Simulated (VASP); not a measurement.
The system is Si2P3.

```
Si P
1.0
     4.76073    0.00000    0.00000
     0.00000    4.76073    0.00000
     0.00000    0.00000    4.76073
Si P
2 3
Cartesian
  0.0000 0.0000 0.0000
  2.3804 2.3804 2.3804
  2.3804 0.0000 0.0000
  0.0000 2.3804 0.0000
  0.0000 0.0000 2.3804
```

The cell was generated, and may not be a known phase.

| Item | Value |
| --- | --- |
| Program | VASP 6.6.1 |
| Task | relaxation of cell and atoms |
| Functional | PBE |
| Potentials or basis | VASP PAW PBE potentials, release 64 (Si, P) |
| Cutoff | 600 eV |
| k mesh | 4 × 4 × 4 |
| Occupations | gaussian, width 0.1 eV |
| Spin | no spin polarisation |

At the start: pressure -9.6 GPa; volume 21.58 Å³/atom.

How do energy, volume and symmetry change on relaxing?

Over 3 steps the energy falls by 120.4 meV/atom and the volume is 18.08 Å³/atom (-16.2 %); space group Pm-3m (No. 221, to 0.1 Å) before and after.

The path:
| step | energy change (eV) | largest force (eV/Å) | pressure (GPa) | volume (Å³) |
| --- | --- | --- | --- | --- |
| 1 | 0.0000 | 0.0000 | -9.56 | 107.90 |
| 2 | -0.5968 | 0.0000 | 1.25 | 89.02 |
| 3 | -0.6022 | 0.0000 | 0.05 | 90.39 |

Final structure:
```
CELL_PARAMETERS angstrom
4.48795 0.00000 0.00000
0.00000 4.48795 0.00000
0.00000 0.00000 4.48795
ATOMIC_POSITIONS crystal
Si 0.00000 0.00000 0.00000
Si 0.50000 0.50000 0.50000
P 0.50000 0.00000 0.00000
P 0.00000 0.50000 0.00000
P 0.00000 0.00000 0.50000
```

Caveat: the volume moved by over 15 % at a fixed basis, so the end points are rough; an odd number of electrons without spin polarisation forces a metal; a magnetic or distorted state may lie lower.

The PBE cell relaxation behind this (5 atoms in its input) took 48 s on one MPI rank of Intel Xeon Platinum 8259CL (Skylake/Cascade Lake). The command was `mpirun -np 1 vasp_std > vasp.out`. The host was shared with other jobs, which can slow a run.
